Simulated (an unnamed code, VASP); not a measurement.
# InP in VASP and in the unnamed code

```
In P
1.0
     0.00000    2.53387    3.03967
     3.03967    0.00000    3.03967
     3.03967    2.53387    0.00000
In P
1 1
Direct
  0.00000 0.00000 0.00000
  0.75000 0.75000 0.75000
```

Alike in both runs: task single point; functional LDA; k mesh 12 × 12 × 12; occupations gaussian, width 0.05 eV; no spin polarisation.

```csv
,VASP,unnamed code
version,VASP 6.6.1,unnamed code
potentials or method,"VASP PAW LDA potentials, release 64 (In_d, P), cutoff 520 eV","scalar-relativistic, plane waves, PAW"
valence electrons in the cell,18,18
```

```csv
,VASP,unnamed code,unnamed code less VASP
gap on the k mesh at the Fermi level (eV),0.29,0.29,-0.003
least direct gap on the mesh (eV),0.37,0.34,-0.032
pressure (GPa),3.3,3.3,-0.02
"traceless stress, the component that is largest in VASP (GPa)",3.24,3.25,+0.014
```

LDA's correlation is that of Perdew and Zunger in VASP and of Perdew and Wang (1992) in the unnamed code.

Run times:

|  | VASP | unnamed code |
| --- | --- | --- |
| wall time | not given | 5.6 s |
| run on | 1 core | 1 thread |
| processor | Intel Xeon 6975P-C (Granite Rapids) | Intel Xeon 6975P-C (Granite Rapids) |
| launch command | `mpirun -np 1 vasp_std > vasp.out` | `dft run input.yaml --threads 1 --pin off --max-ram 2048MiB --backend cpu --events-out ev --progress --plain --runs-dir out` |

Each run was timed once on a host shared with other jobs, which can slow it. A run may also have computed things that aren't shown. The unnamed code was a development build.
